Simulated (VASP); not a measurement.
# Ni (P6/mmm) in VASP: notebook, part 2 of 2

VASP 6.6.1.

### 3 Single point, PBE, collinear spin, ferromagnetic start (11.57 Å³/atom)

This run uses another cell than the first one, of 11.57 Å³/atom.

INCAR

```
SYSTEM = Ni
  PREC = Accurate
  ENCUT = 600
  EDIFF = 1E-6
  ISMEAR = -1
  SIGMA = 0.05
  LREAL = .False.
  LASPH = .True.
  NELM = 200
  ALGO = Normal
  ISIF = 2
  LWAVE = .False.
  LCHARG = .False.
  ISPIN = 2
  MAGMOM = 0.65 0.694 0.694
  LORBIT = 11
  LMAXMIX = 4
  GGA = PE
  NBANDS = 26
  GGA_COMPAT = .False.
```

KPOINTS

```
regular mesh
0
Gamma
  10 10 15
  0 0 0
```

POSCAR

```
Ni
1.0
    4.0434714296      0.0000000000      0.0000000000
   -2.0217357148      3.5017489775      0.0000000000
    0.0000000000      0.0000000000      2.4503480506
Ni
3
Direct
    0.0000000000      0.0000000000      0.0000000000
    0.3333333333      0.6666666667      0.5000000000
    0.6666666667      0.3333333333      0.5000000000
```

Potentials or basis: VASP PAW PBE potentials, release 64 (Ni).

Started as:

```sh
cat potpaw_PBE.64/Ni/POTCAR > POTCAR
mpirun -np 1 vasp_std > vasp.out
```

OUTCAR:

```text
SYSTEM = Ni
   PREC = Accurate
   ENCUT = 600
   EDIFF = 1E-6
   ISMEAR = -1
   LREAL = .False.
   LASPH = .True.
   NELM = 200
   ISIF = 2
   ISPIN = 2
   LORBIT = 11
   GGA = PE

 ion  position               nearest neighbor table
   1  0.000  0.000  0.000-   2 2.64   3 2.64   2 2.64   3 2.64   2 2.64   2 2.64   3 2.64   3 2.64
                             3 2.64   3 2.64   2 2.64   2 2.64
   2  0.333  0.667  0.500-   3 2.33   3 2.33   3 2.33   1 2.64   1 2.64   1 2.64   1 2.64   1 2.64
                             1 2.64
   3  0.667  0.333  0.500-   2 2.33   2 2.33   2 2.33   1 2.64   1 2.64   1 2.64   1 2.64   1 2.64
                             1 2.64

  LATTYP: Found a hexagonal cell.
 ALAT       =     4.0434714296
 C/A-ratio  =     0.6060010793

  Lattice vectors:

 A1 = (   4.0434714296,   0.0000000000,   0.0000000000)
 A2 = (  -2.0217357148,   3.5017489775,   0.0000000000)
 A3 = (   0.0000000000,   0.0000000000,   2.4503480506)

Analysis of symmetry for initial positions (statically):
=====================================================================
 Subroutine PRICEL returns:
 Original cell was already a primitive cell.

 Routine SETGRP: Setting up the symmetry group for a
 hexagonal supercell.

 Subroutine GETGRP returns: Found 24 space group operations
 (whereof 24 operations were pure point group operations)
 out of a pool of 24 trial point group operations.

The static configuration has the point symmetry D_6h.

Analysis of symmetry for dynamics (positions and initial velocities):
=====================================================================
 Subroutine PRICEL returns:
 Original cell was already a primitive cell.

 Routine SETGRP: Setting up the symmetry group for a
 hexagonal supercell.

 Subroutine GETGRP returns: Found 24 space group operations
 (whereof 24 operations were pure point group operations)
 out of a pool of 24 trial point group operations.

The dynamic configuration has the point symmetry D_6h.

Analysis of structural, dynamic, and magnetic symmetry:
=====================================================================
 Subroutine PRICEL returns:
 Original cell was already a primitive cell.

 Routine SETGRP: Setting up the symmetry group for a
 hexagonal supercell.

 Subroutine GETGRP returns: Found 24 space group operations
 (whereof 24 operations were pure point group operations)
 out of a pool of 24 trial point group operations.

The overall configuration has the point symmetry D_6h.

 Subroutine INISYM returns: Found 24 space group operations
 (whereof 24 operations are pure point group operations),
 and found     1 'primitive' translations

----------------------------------------------------------------------------------------

                                     Primitive cell

  volume of cell :      34.6950

  direct lattice vectors                    reciprocal lattice vectors
     4.043471430  0.000000000  0.000000000     0.247312246  0.142785792  0.000000000
    -2.021735715  3.501748978  0.000000000     0.000000000  0.285571583  0.000000000
     0.000000000  0.000000000  2.450348051     0.000000000  0.000000000  0.408105289

  length of vectors
     4.043471430  4.043471430  2.450348051     0.285571583  0.285571583  0.408105289

  position of ions in fractional coordinates (direct lattice)
     0.000000000  0.000000000  0.000000000
     0.333333333  0.666666667  0.500000000
     0.666666667  0.333333333  0.500000000

  ion indices of the primitive-cell ions
[... 75 lines left out ...]
   NELM   =    200;   NELMIN=  2; NELMDL= -5     # of ELM steps
   EDIFF  = 0.1E-05   stopping-criterion for ELM
   LREAL  =      F    real-space projection
   EDIFFG = 0.1E-04   stopping-criterion for IOM
   NSW    =      0    number of steps for IOM
   IBRION =     -1    ionic relax: 0-MD 1-quasi-New 2-CG
   NFREE  =      0    steps in history (QN), initial steepest desc. (CG)
   ISIF   =      2    stress and relaxation
   ISYM   =      2    0-nonsym 1-usesym 2-fastsym
   POTIM  = 0.5000    time-step for ionic-motion
   TEBEG  =    0.0;   TEEND  =   0.0 temperature during run
   PSTRESS=    0.0 pullay stress
   NELECT =      30.0000    total number of electrons
   NUPDOWN=      -1.0000    fix difference up-down
   EMIN   =  10.00;   EMAX   =-10.00  energy-range for DOS
   EFERMI =   0.00;   METHOD = LEGACY
   ISMEAR =    -1;   SIGMA  =   0.05  broadening in eV -4-tet -1-fermi 0-gaus
   EFERMI_NEDOS =   21; number of points for ismear=-14 and -15
   IALGO  =     38    algorithm
   IMIX   =      4    mixing-type and parameters
     AMIX     =   0.40;   BMIX     =  1.00
     AMIX_MAG =   1.60;   BMIX_MAG =  1.00
  volume/ion in A,a.u.               =      11.57        78.04
  Fermi-wavevector in a.u.,A,eV,Ry     =   1.559647  2.947305 33.096137  2.432497
  Thomas-Fermi vector in A             =   2.662974
   LORBIT       =     11    0 simple, 1 ext, 2 COOP (PROOUT), +10 PAW based schemes
   GGA     = PE    functional components
   LHFCALC =     F    Hartree Fock is set to
   AEXX    =    0.0000 exact exchange contribution
   IVDW    =     0    specifies the selected vdW correction
   LEPSILON=     F    determine dielectric tensor
   LRPA    =     F    only Hartree local field effects (RPA)
 spin polarized calculation
  energy-cutoff  :      600.00
  volume of cell :       34.70
 maximum number of plane-waves:      1176
   NGX = 17   NGY = 17   NGZ =  9

 number of electron      29.9999998 magnetization       1.9082079

 Free energy of the ion-electron system (eV)
  ---------------------------------------------------
  ext. energy  EPLUGINS =         0.00000000
  ---------------------------------------------------
  free energy    TOTEN  =       -16.03639049 eV

  energy without entropy =      -15.98173224  energy(sigma->0) =      -16.00906137

 E-fermi :   8.5372     XC(G=0): -12.8884

 val. band max:        8.5363774191   @ k =   0.4000   0.2000   0.0667
 cond. band min:       8.5384707222   @ k =   0.1000   0.1000   0.3333
 fundamental gap:      0.0020933031
 Fermi energy:         8.5372079644

 spin component 1

 k-point     1 :       0.0000    0.0000    0.0000
  band No.  band energies     occupation
      1      -0.0456      1.00000
      2       4.5822      1.00000
      3       5.5981      1.00000
      4       5.5981      1.00000
      5       5.6017      1.00000
      6       5.6017      1.00000
[... 685 lines left out ...]
     25      26.9569      0.00000
     26      27.8525      0.00000

 [... further k-points ...]

 spin component 2

 k-point     1 :       0.0000    0.0000    0.0000
  band No.  band energies     occupation
      1      -0.0764      1.00000
      2       5.1394      1.00000
      3       6.0888      1.00000
      4       6.0888      1.00000
      5       6.1333      1.00000
      6       6.1333      1.00000
[... 685 lines left out ...]
     25      26.9874      0.00000
     26      27.9317      0.00000

 [... further k-points ...]

------------------------ aborting loop because EDIFF is reached ----------------------------------------

  FORCE on cell =-STRESS in cart. coord.  units (eV):
  Direction    XX          YY          ZZ          XY          YZ          ZX
  --------------------------------------------------------------------------------------
  -------------------------------------------------------------------------------------
  Total       -1.5022375     -1.5022375     -1.4263536      0.0000000      0.0000000     -0.0000000
  in kB      -69.3716490    -69.3716490    -65.8674138      0.0000000      0.0000000     -0.0000000
  external PRESSURE =     -68.2035706 kB  Pullay stress =       0.0000000 kB

 VOLUME and BASIS-vectors are now :
 -----------------------------------------------------------------------------
  energy-cutoff  :      600.00
  volume of cell :       34.70
      direct lattice vectors                 reciprocal lattice vectors
     4.043471430  0.000000000  0.000000000     0.247312246  0.142785792  0.000000000
    -2.021735715  3.501748978  0.000000000     0.000000000  0.285571583  0.000000000
     0.000000000  0.000000000  2.450348051     0.000000000  0.000000000  0.408105289

 POSITION                                       TOTAL-FORCE (eV/Angst)
 -----------------------------------------------------------------------------------
      0.00000      0.00000      0.00000         0.000000      0.000000      0.000000
     -0.00000      2.33450      1.22517        -0.000000      0.000000      0.000000
      2.02174      1.16725      1.22517         0.000000     -0.000000     -0.000000
 -----------------------------------------------------------------------------------
    total drift:                               -0.000000      0.000000     -0.000000

  FREE ENERGIE OF THE ION-ELECTRON SYSTEM (eV)
  ---------------------------------------------------
  free  energy   TOTEN  =       -16.0363904936 eV

  energy  without entropy=      -15.9817322420  energy(sigma->0) =      -16.00906137

 total charge

# of ion       s       p       d       tot
------------------------------------------
    1        0.455   0.430   8.287   9.172
    2        0.488   0.453   8.314   9.255
    3        0.488   0.453   8.314   9.255
--------------------------------------------------
tot          1.430   1.337  24.915  27.682

 magnetization (x)

# of ion       s       p       d       tot
------------------------------------------
    1       -0.003  -0.023   0.650   0.624
    2       -0.006  -0.022   0.692   0.664
    3       -0.006  -0.022   0.692   0.664
--------------------------------------------------
tot         -0.015  -0.067   2.035   1.953
```

OSZICAR:

```text
N       E                     dE             d eps       ncg     rms          rms(c)
DAV:   1     0.183346256709E+03    0.18335E+03   -0.14199E+04 12240   0.177E+03
DAV:   2    -0.789230286918E+01   -0.19124E+03   -0.17776E+03 11696   0.302E+02
DAV:   3    -0.188081947704E+02   -0.10916E+02   -0.10229E+02 12528   0.909E+01
DAV:   4    -0.189867706438E+02   -0.17858E+00   -0.17834E+00 13628   0.112E+01
DAV:   5    -0.189926577199E+02   -0.58871E-02   -0.58863E-02 13902   0.180E+00    0.162E+01
DAV:   6    -0.174438541075E+02    0.15488E+01   -0.18577E+01 13092   0.733E+01    0.142E+01
DAV:   7    -0.189067983822E+02   -0.14629E+01   -0.19490E+01 13860   0.875E+01    0.246E+01
DAV:   8    -0.160565833787E+02    0.28502E+01   -0.89887E+00 14142   0.433E+01    0.328E+00
DAV:   9    -0.160406793266E+02    0.15904E-01   -0.34810E-01 14898   0.769E+00    0.176E+00
DAV:  10    -0.160390805458E+02    0.15988E-02   -0.38606E-02 13172   0.274E+00    0.882E-01
DAV:  11    -0.160366905152E+02    0.23900E-02   -0.36839E-03 17766   0.118E+00    0.382E-01
DAV:  12    -0.160363929941E+02    0.29752E-03   -0.23140E-03 15928   0.616E-01    0.109E-01
DAV:  13    -0.160363884249E+02    0.45692E-05   -0.22426E-04 15838   0.206E-01    0.535E-02
DAV:  14    -0.160363884997E+02   -0.74777E-07   -0.29631E-05 16790   0.129E-01    0.279E-02
DAV:  15    -0.160363914159E+02   -0.29162E-05   -0.83359E-06 14118   0.530E-02    0.121E-02
DAV:  16    -0.160363904936E+02    0.92230E-06   -0.13455E-06  6360   0.256E-02
   1 F= -.16036390E+02 E0= -.16009061E+02  d E =-.546583E-01  mag=     1.9083
```

stdout:

```text
POSCAR found type information on POSCAR Ni
 POSCAR found :  1 types and       3 ions
 scaLAPACK will be used
 LDA part: xc-table for (Slater+PW92), standard interpolation
 POSCAR, INCAR and KPOINTS ok, starting setup
 FFT: planning ... GRIDC
 FFT: planning ... GRID_SOFT
 FFT: planning ... GRID
 WAVECAR not read
 entering main loop
```

Run time: 2.9 min. Hardware: 1 thread of Intel Xeon Platinum 8124M at 3.00GHz (Skylake/Cascade Lake), shared host; peak memory 0.29 GiB.

Results:

| Item | Value |
| --- | --- |
| Free energy | -16.0364 eV |
| Pressure | -6.8 GPa |
| Net moment | 1.91 μB per cell |
| Site moments | Ni +0.62, +0.66 (each value once) μB |
| Valence electrons inside the program's atomic spheres | Ni 9.17, 9.26 (each value once) |

Caveat: the cell stands under tension.

### 4 Single point, PBE

This run uses another cell than the first one, of 11.06 Å³/atom.

INCAR

```
  PREC = Accurate
  ENCUT = 520
  EDIFF = 1E-6
  ISMEAR = -1
  SIGMA = 0.1
  LREAL = False
  LASPH = True
  NELM = 100
  ALGO = Normal
  ISIF = 2
  LWAVE = False
  LCHARG = True
  GGA = PE
  LELF = True
  LVHAR = True
  NBANDS = 22
```

KPOINTS

```
regular mesh
0
Gamma
  9 9 13
```

POSCAR

```
Ni
1.0
    3.9938654276      0.0000000000      0.0000000000
   -1.9969327138      3.4587889196      0.0000000000
    0.0000000000      0.0000000000      2.4027503927
Ni
3
Direct
    0.0000000000      1.0000000000      1.0000000000
    0.3333333333      0.6666666667      0.5000000000
    0.6666666667      0.3333333333      0.5000000000
```

Started as:

```sh
cat potpaw_PBE.64/Ni/POTCAR > POTCAR
mpirun -np 1 vasp_std > vasp.out
```

Wall time 24 s (1 thread of AMD EPYC 9R45 (Zen 5), shared host); peak memory 0.14 GiB.

Results (log left out):

* Free energy: -16.0670 eV
* Pressure: 0.0 GPa
* Band gap on the k mesh: zero (bands 15 and 16 overlap by 0.55 eV)

Stress tensor (GPa, compression positive):
```
 0.05  0.00  0.00
 0.00  0.05  0.00
 0.00  0.00 -0.08
```

Levels at points of the mesh, in eV from the Fermi level:
```
           k point  band 13  band 14  band 15  band 16  band 17  band 18  band 19  band 20
(0.00, 0.00, 0.00)    -0.96    -0.96     0.06     0.06     6.25     6.25     6.26     6.26
```

Caveat: the run has no spin polarisation. Spin polarisation is off, so any magnetic state and its effect on volume and gap are missing.

### 5 Single point, PBE (9.74 Å³/atom)

This run uses another cell than the first one, of 9.74 Å³/atom.

INCAR

```
SYSTEM = Ni
PREC = Accurate
ENCUT = 520
EDIFF = 1E-6
ISMEAR = -1
SIGMA = 0.1
LREAL = .False.
LASPH = .True.
NELM = 60
ALGO = Normal
ISIF = 2
LWAVE = .False.
LCHARG = .False.
GGA = PE
NBANDS = 22
```

KPOINTS

```
regular mesh
0
Gamma
  12 12 17
  0 0 0
```

POSCAR

```
Ni
1.0
    3.8272572233      0.0000000000      0.0000000000
   -1.9136286116      3.3145019822      0.0000000000
    0.0000000000      0.0000000000      2.3025171886
Ni
3
Direct
    0.0000000000      1.0000000000      1.0000000000
    0.3333333333      0.6666666667      0.5000000000
    0.6666666667      0.3333333333      0.5000000000
```

Started as:

```sh
cat potpaw_PBE.64/Ni/POTCAR > POTCAR
mpirun -np 1 vasp_std > vasp.out
```

It took 38 s on 1 thread of AMD EPYC 9R45 (Zen 5), shared host; peak memory 0.17 GiB.

Results (log left out):

```
Free energy            : -15.7091 eV
Pressure               : 32.9 GPa
Band gap on the k mesh : zero (bands 15 and 16 overlap by 0.70 eV)
```

Stress tensor (GPa, compression positive):
```
33.38  0.00  0.00
 0.00 33.38  0.00
 0.00  0.00 31.94
```

Levels at points of the mesh, in eV from the Fermi level:
| k point | band 12 | band 13 | band 14 | band 15 | band 16 | band 17 | band 18 | band 19 | band 20 | band 21 |
| --- | --- | --- | --- | --- | --- | --- | --- | --- | --- | --- |
| (0.00, 0.00, 0.00) | -1.23 | -1.16 | -1.16 | 0.10 | 0.10 | 6.86 | 6.86 | 6.88 | 6.88 | 9.64 |
| (0.50, 0.00, 0.00) | -0.48 | -0.27 | -0.25 | -0.22 | -0.14 | 0.01 | 0.14 | 7.41 | 16.79 | 16.92 |

Caveat: the cell stands under pressure; the run has no spin polarisation. Spin polarisation is off, so any magnetic state and its effect on volume and gap are missing.

### 6 Overview

```tsv
spin	cell	k mesh	cutoff (eV)	smearing	gap on the mesh (eV)	pressure (GPa)	moment (μB)
collinear, ferromagnetic start	a = 3.991, b = 3.991, c = 2.419 Å, angles 90.0, 90.0, 120.0°, 3 atoms	10 × 10 × 15	600	fermi-dirac 0.05 eV	none	-0.2	1.87
collinear, ferromagnetic start	a = 4.043, b = 4.043, c = 2.450 Å, angles 90.0, 90.0, 120.0°, 3 atoms	10 × 10 × 15	600	fermi-dirac 0.05 eV	none	-6.8	1.91
off	a = 3.994, b = 3.994, c = 2.403 Å, angles 90.0, 90.0, 120.0°, 3 atoms	9 × 9 × 13	520	fermi-dirac 0.1 eV	none	0.0	-
off	a = 3.827, b = 3.827, c = 2.303 Å, angles 90.0, 90.0, 120.0°, 3 atoms	12 × 12 × 17	520	fermi-dirac 0.1 eV	none	32.9	-
```

Alike in all rows: task single point; level PBE; potentials or basis VASP PAW PBE potentials, release 64 (Ni).

Caveats: the cell stands under tension (at least some runs); the cell stands under pressure (at least some runs).

Absolute energies hang on the potentials; compare differences alone.
